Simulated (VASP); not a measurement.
# Fe in VASP: notebook, part 2 of 2

VASP 6.6.1. The steps go on from the part before.

## (4) Single point, PBEsol (volume scaled by 1.12)

INCAR reads:

```
SYSTEM = Fe
PREC = Accurate ; ENCUT = 520
EDIFF = 1E-6 ; ISMEAR = -1
SIGMA = 0.1 ; LREAL = .FALSE.
LASPH = .TRUE. ; NELM = 60
ALGO = Normal ; ISIF = 2
LWAVE = .FALSE. ; LCHARG = .TRUE.
GGA = PS ; LELF = .TRUE.
LVHAR = .TRUE. ; NBANDS = 10
```

KPOINTS reads:

```
regular mesh
0
G
  18 18 18
  0 0 0
```

POSCAR reads:

```
Fe
1.0
    0.0000000000      1.7689087526      1.7689087526
    1.7689087526      0.0000000000      1.7689087526
    1.7689087526      1.7689087526      0.0000000000
Fe
1
Direct
    0.0000000000      0.0000000000      0.0000000000
```

Potentials or basis: VASP PAW PBE potentials, release 64 (Fe).

The run is started by

```bash
$ cat potpaw_PBE.64/Fe/POTCAR > POTCAR
$ mpirun -np 1 vasp_std > vasp.out
```

OUTCAR:

```text
SYSTEM = Fe
   PREC = Accurate
   ENCUT = 520
   EDIFF = 1E-6
   ISMEAR = -1
   LREAL = .FALSE.
   LASPH = .TRUE.
   NELM = 60
   ISIF = 2
   GGA = PS

 ion  position               nearest neighbor table
   1  0.000  0.000  0.000-

  LATTYP: Found a face centered cubic cell.
 ALAT       =     3.5378175052

  Lattice vectors:

 A1 = (   0.0000000000,   1.7689087526,   1.7689087526)
 A2 = (   1.7689087526,   0.0000000000,   1.7689087526)
 A3 = (   1.7689087526,   1.7689087526,   0.0000000000)

Analysis of symmetry for initial positions (statically):
=====================================================================
 Subroutine PRICEL returns:
 Original cell was already a primitive cell.

 Routine SETGRP: Setting up the symmetry group for a
 face centered cubic supercell.

 Subroutine GETGRP returns: Found 48 space group operations
 (whereof 48 operations were pure point group operations)
 out of a pool of 48 trial point group operations.

The static configuration has the point symmetry O_h .

Analysis of symmetry for dynamics (positions and initial velocities):
=====================================================================
 Subroutine PRICEL returns:
 Original cell was already a primitive cell.

 Routine SETGRP: Setting up the symmetry group for a
 face centered cubic supercell.

 Subroutine GETGRP returns: Found 48 space group operations
 (whereof 48 operations were pure point group operations)
 out of a pool of 48 trial point group operations.

The dynamic configuration has the point symmetry O_h .

 Subroutine INISYM returns: Found 48 space group operations
 (whereof 48 operations are pure point group operations),
 and found     1 'primitive' translations

----------------------------------------------------------------------------------------

                                     Primitive cell

  volume of cell :      11.0700

  direct lattice vectors                    reciprocal lattice vectors
[... 103 lines left out ...]
   IMIX   =      4    mixing-type and parameters
     AMIX     =   0.40;   BMIX     =  1.00
     AMIX_MAG =   1.60;   BMIX_MAG =  1.00
  volume/ion in A,a.u.               =      11.07        74.70
  Fermi-wavevector in a.u.,A,eV,Ry     =   1.469116  2.776227 29.365476  2.158302
  Thomas-Fermi vector in A             =   2.584532
   LORBIT       =      0    0 simple, 1 ext, 2 COOP (PROOUT), +10 PAW based schemes
   GGA     = PS    functional components
   LHFCALC =     F    Hartree Fock is set to
   AEXX    =    0.0000 exact exchange contribution
   IVDW    =     0    specifies the selected vdW correction
   LEPSILON=     F    determine dielectric tensor
   LRPA    =     F    only Hartree local field effects (RPA)
 non-spin polarized calculation
  energy-cutoff  :      520.00
  volume of cell :       11.07
 maximum number of plane-waves:       310
   NGX =  9   NGY =  9   NGZ =  9

 number of electron       7.9999995 magnetization

 Free energy of the ion-electron system (eV)
  ---------------------------------------------------
  ext. energy  EPLUGINS =         0.00000000
  ---------------------------------------------------
  free energy    TOTEN  =        -8.76395157 eV

  energy without entropy =       -8.69993756  energy(sigma->0) =       -8.73194457

 E-fermi :   5.7921     XC(G=0): -13.4736

 val. band max:        5.7903063008   @ k =  -0.4444   0.4444   0.0556
 cond. band min:       5.8170188586   @ k =   0.1667   0.1111   0.0556
 fundamental gap:      0.0267125579
 Fermi energy:         5.7920647919

 k-point     1 :       0.0000    0.0000    0.0000
  band No.  band energies     occupation
      1      -2.6364      2.00000
      2       4.3318      2.00000
      3       4.3318      2.00000
      4       4.3318      2.00000
      5       5.7247      1.32458
      6       5.7247      1.32458
      7      28.4479      0.00000
      8      33.3504      0.00000
      9      33.3504      0.00000
     10      33.3504      0.00000
[... 287 lines left out ...]
 k-point    24 :      -0.2222    0.0556    0.0000
  band No.  band energies     occupation
      1      -0.4505      2.00000
      2       3.7967      2.00000
      3       4.5742      1.99999
      4       4.6441      1.99998
      5       5.6159      1.70690
      6       6.0324      0.16579
      7      21.7177      0.00000
      8      27.8255      0.00000
      9      31.2082      0.00000
     10      33.6856      0.00000

 [... further k-points ...]
[... 5 lines left out ...]
  --------------------------------------------------------------------------------------
  -------------------------------------------------------------------------------------
  Total       -1.9083919     -1.9083919     -1.9083919      0.0000000     -0.0000000      0.0000000
  in kB     -276.2051994   -276.2051994   -276.2051994      0.0000000     -0.0000000      0.0000000
  external PRESSURE =    -276.2051994 kB  Pullay stress =       0.0000000 kB

 VOLUME and BASIS-vectors are now :
 -----------------------------------------------------------------------------
  energy-cutoff  :      520.00
  volume of cell :       11.07
      direct lattice vectors                 reciprocal lattice vectors
     0.000000000  1.768908753  1.768908753    -0.282660142  0.282660142  0.282660142
     1.768908753  0.000000000  1.768908753     0.282660142 -0.282660142  0.282660142
     1.768908753  1.768908753  0.000000000     0.282660142  0.282660142 -0.282660142

 POSITION                                       TOTAL-FORCE (eV/Angst)
 -----------------------------------------------------------------------------------
      0.00000      0.00000      0.00000         0.000000      0.000000     -0.000000
 -----------------------------------------------------------------------------------
    total drift:                               -0.000000     -0.000000     -0.000000

  FREE ENERGIE OF THE ION-ELECTRON SYSTEM (eV)
  ---------------------------------------------------
  free  energy   TOTEN  =        -8.7639515738 eV

  energy  without entropy=       -8.6999375576  energy(sigma->0) =       -8.73194457
```

stdout:

```text
POSCAR found type information on POSCAR Fe
 POSCAR found :  1 types and       1 ions
 scaLAPACK will be used
 -----------------------------------------------------------------------------
|                                                                             |
|                                                                             |
|     You enforced a specific xc type in the INCAR file but a different       |
|     I HOPE YOU KNOW WHAT YOU ARE DOING!                                     |
|                                                                             |
 -----------------------------------------------------------------------------

 LDA part: xc-table for (Slater+PW92), standard interpolation
 POSCAR, INCAR and KPOINTS ok, starting setup
 FFT: planning ... GRIDC
 FFT: planning ... GRID_SOFT
 FFT: planning ... GRID
 WAVECAR not read
 entering main loop
```

It took 9.3 s on 1 thread of AMD EPYC 9R45 (Zen 5), shared host; peak memory 0.11 GiB.

What came out:

```yaml
Free_energy: -8.7640 eV
Pressure: -27.6 GPa
Band_gap_on_the_k_mesh: zero (band 4 reaches 6.92 eV, above the bottom of band 5 at 5.17 eV)
```

Caveat: the cell differs from its parent crystal (volume scaled by 1.12); the PAW data sets were made with another functional, which shifts forces and pressure a little; the run has no spin polarisation. Spin polarisation is off, so any magnetic state and its effect on volume and gap are missing.

## (5) Relaxation of cell and atoms, PBEsol

This run uses another cell than the first one, of 11.78 Å³/atom, 1.192 times its volume.

INCAR reads:

```
PREC = Accurate ; ENCUT = 600
EDIFF = 1E-6 ; ISMEAR = -1
SIGMA = 0.1 ; LREAL = False
LASPH = True ; NELM = 80
ALGO = Normal ; ISIF = 3
LWAVE = False ; LCHARG = False
GGA = PS ; IBRION = 2
NSW = 80 ; EDIFFG = -0.01
```

KPOINTS reads:

```
regular mesh
0
Gamma
  15 15 15
```

POSCAR reads:

```
Fe
1.0
    0.0000000000      1.8057818448      1.8057818448
    1.8057818448      0.0000000000      1.8057818448
    1.8057818448      1.8057818448      0.0000000000
Fe
1
Direct
    0.0000000000      0.0000000000      0.0000000000
```

The run is started by

```bash
$ cat potpaw_PBE.64/Fe/POTCAR > POTCAR
$ mpirun -np 1 vasp_std > vasp.out
```

It took 16 s on 1 thread of AMD EPYC 9R45 (Zen 5), shared host; peak memory 0.11 GiB.

It converged, with:

| Item | Value |
| --- | --- |
| Free energy | -8.8808 eV |
| Relaxed volume | 9.86 Å³/atom |
| Relaxed cell | a = 2.407 Å, b = 2.407 Å, c = 2.407 Å, α = 60.00°, β = 60.00°, γ = 60.00° |
| Space group after relaxing (to 0.05 Å) | Fm-3m (No. 225) |
| Energy gained by relaxing | 260.2 meV/atom |
| Ionic steps | 5 |
| Pressure after relaxing | 0.1 GPa |
| Band gap on the k mesh | zero (band 4 reaches 8.36 eV, above the bottom of band 5 at 6.18 eV) |

The path:
```tsv
step	energy change (eV)	largest force (eV/Å)	pressure (GPa)	volume (Å³)
1	0.0000	0.0000	-36.87	11.78
2	0.4562	0.0000	134.78	7.74
3	-0.2589	0.0000	-3.53	9.98
4	-0.2601	0.0000	-1.20	9.90
5	-0.2602	0.0000	0.12	9.86
```

Final structure:
```yaml
crystal:
  lattice:
    - [0.00000, 1.70219, 1.70219]
    - [1.70219, 0.00000, 1.70219]
    - [1.70219, 1.70219, 0.00000]
  atoms:
    - { symbol: Fe, position: [0.00000, 0.00000, 0.00000] }
```

Levels at points of the mesh, in eV from the Fermi level:
```tsv
k point	band 1	band 2	band 3	band 4	band 5	band 6	band 7	band 8
(0.00, 0.00, 0.00)	-9.09	-1.72	-1.72	-1.72	-0.07	-0.07	23.63	29.37
```

Caveat: the volume moved by over 15 % at a fixed basis, so the end points are rough; the PAW data sets were made with another functional, which shifts forces and pressure a little; the run has no spin polarisation.

## (6) Single point, PBEsol, collinear spin, antiferromagnetic start

This run uses another cell than the first one: it holds 2 atoms, not 1.

INCAR reads:

```
SYSTEM = Fe
ALGO = Normal ; EDIFF = 1E-7
ENCUT = 520 ; GGA = PS
ISIF = 2 ; ISMEAR = -1
ISPIN = 2 ; LASPH = .True.
LCHARG = .True. ; LELF = .True.
LMAXMIX = 4 ; LORBIT = 11
LREAL = .False. ; LVHAR = .True.
LWAVE = .False. ; MAGMOM = 2.5 -2.5
NBANDS = 19 ; NELM = 150
PREC = Accurate ; SIGMA = 0.05
```

KPOINTS reads:

```
k-points
0
Gamma
  12 12 9
  0 0 0
```

POSCAR reads:

```
Fe
1.0
    2.3949354813      0.0000000000      0.0000000000
    0.0000000000      2.3949354813      0.0000000000
    0.0000000000      0.0000000000      3.5415172634
Fe
2
Direct
    1.0000000000      0.0000000000      0.0000000000
    0.5000000000      0.5000000000      0.5000000000
```

Potentials or basis: VASP PAW PBE potentials, release 64 (Fe).

The run is started by

```bash
$ cat potpaw_PBE.64/Fe/POTCAR > POTCAR
$ mpirun -np 1 vasp_std > vasp.out
```

Run time: 71 s. Hardware: 1 thread of Intel Xeon 6975P-C, shared host; peak memory 0.19 GiB.

It converged, with:

| Quantity | Value |
| --- | --- |
| Free energy | -17.7687 eV |
| Pressure | -0.2 GPa |
| Band gap on the k mesh | zero (filled and empty bands overlap) |
| Net moment | 0.00 μB per cell |
| Site moments | Fe +1.22, -1.22 μB |
| Valence electrons inside the program's atomic spheres | Fe 7.53 |

Stress tensor (GPa, compression positive):
```
-0.41  0.00  0.00
 0.00 -0.41  0.00
 0.00  0.00  0.19
```

Levels at points of the mesh, in eV from the Fermi level:
Spin up:
```
           k point  band 4  band 5  band 6  band 7  band 8  band 9  band 10  band 11  band 12  band 13
(0.00, 0.00, 0.00)   -2.02   -1.80   -1.80   -0.53   -0.40    1.26     1.26     1.37     2.30    10.91
(0.50, 0.00, 0.00)   -2.94   -2.49   -2.11   -1.64   -0.80   -0.09     0.46     2.49     3.23    12.90
(0.50, 0.50, 0.00)   -4.49    0.60    0.83    1.06    1.06    1.10     1.73     3.43     3.43    11.91
```
Spin down:
| k point | band 5 | band 6 | band 7 | band 8 | band 9 | band 10 | band 11 | band 12 |
| --- | --- | --- | --- | --- | --- | --- | --- | --- |
| (0.00, 0.00, 0.00) | -1.80 | -1.80 | -0.53 | -0.40 | 1.26 | 1.26 | 1.37 | 2.30 |
| (0.50, 0.00, 0.00) | -2.49 | -2.11 | -1.64 | -0.80 | -0.09 | 0.46 | 2.49 | 3.23 |
| (0.50, 0.50, 0.00) | 0.60 | 0.83 | 1.06 | 1.06 | 1.10 | 1.73 | 3.43 | 3.43 |

Caveat: the PAW data sets were made with another functional, which shifts forces and pressure a little.

## (7) Summary

| task | spin | cell | k mesh | cutoff (eV) | smearing | gap on the mesh (eV) | pressure (GPa) |
| --- | --- | --- | --- | --- | --- | --- | --- |
| single point | off | a = 2.409 Å, angles 60.0°, 1 atom | 15 × 15 × 15 | 520 | fermi-dirac 0.1 eV | none | -0.4 |
| single point | off | a = 2.308 Å, angles 60.0°, 1 atom | 18 × 18 × 18 | 520 | fermi-dirac 0.1 eV | none | 53.7 |
| single point | off | a = 2.502 Å, angles 60.0°, 1 atom | 18 × 18 × 18 | 520 | fermi-dirac 0.1 eV | none | -27.6 |
| relaxation of cell and atoms | off | relaxed from a = 2.554 Å, angles 60.0°, 1 atom | 15 × 15 × 15 | 600 | fermi-dirac 0.1 eV | none | 0.1 |
| single point | collinear, antiferromagnetic start | a = 2.395, b = 2.395, c = 3.542 Å, 2 atoms | 12 × 12 × 9 | 520 | fermi-dirac 0.05 eV | none | -0.2 |

Alike in all rows: level PBEsol; potentials or basis VASP PAW PBE potentials, release 64 (Fe).

Caveats: the PAW data sets were made with another functional, which shifts forces and pressure a little; the volume moved by over 15 % at a fixed basis, so the end points are rough (some runs).

Total energies depend on the potentials used, so only differences within one code and one set of settings carry meaning.
